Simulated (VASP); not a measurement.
Here is a VASP 6.6.1 calculation.

INCAR

```
ALGO     = Normal         # electronic algorithm
EDIFF    = 1E-6           # SCF threshold, eV
ENCUT    = 500            # plane-wave cutoff, eV
GGA      = PS             # functional
GGA_COMPAT= F            
ISIF     = 2              # what is computed and relaxed
ISMEAR   = 0              # smearing method
LASPH    = T              # aspherical terms in the spheres
LCHARG   = T              # write CHGCAR
LELF     = T              # ELF
LREAL    = F              # projectors in reciprocal space
LVHAR    = T            
LWAVE    = F              # write WAVECAR
NBANDS   = 11             # bands
NELM     = 120            # most SCF steps
PREC     = Accurate       # precision mode
SIGMA    = 0.01           # smearing width, eV
```

KPOINTS

```
k-points
0
Gamma
  9 9 9
```

Contents of POSCAR:

```
BP
1.0
   -0.0182084199      2.2645275338      2.2645275338
    2.2645275338     -0.0182084199      2.2645275338
    2.2645275338      2.2645275338     -0.0182084199
B P
1 1
Direct
   -0.0003498356     -0.0003498356     -0.0003498356
    0.2503498356      0.2503498356      0.2503498356
```

Potentials or basis: VASP PAW PBE potentials, release 64 (B, P).

Run with:

```bash
$ cat potpaw_PBE.64/B/POTCAR potpaw_PBE.64/P/POTCAR > POTCAR
$ mpirun -np 1 vasp_std > vasp.out
```

(1) What does it give for the pressure?

(2) What does it give for the band gap on the k mesh?

Results:

(1) -2.8 GPa.

(2) 1.08 eV, indirect (least direct gap 3.22 eV).

Caveat: the PAW data sets were made with another functional, which shifts forces and pressure a little.

The PBEsol single point behind this (2 atoms in its input) took 11 s of wall time on one MPI rank of Intel Xeon Platinum 8375C (Ice Lake). The host was shared with other jobs, which can slow a run.
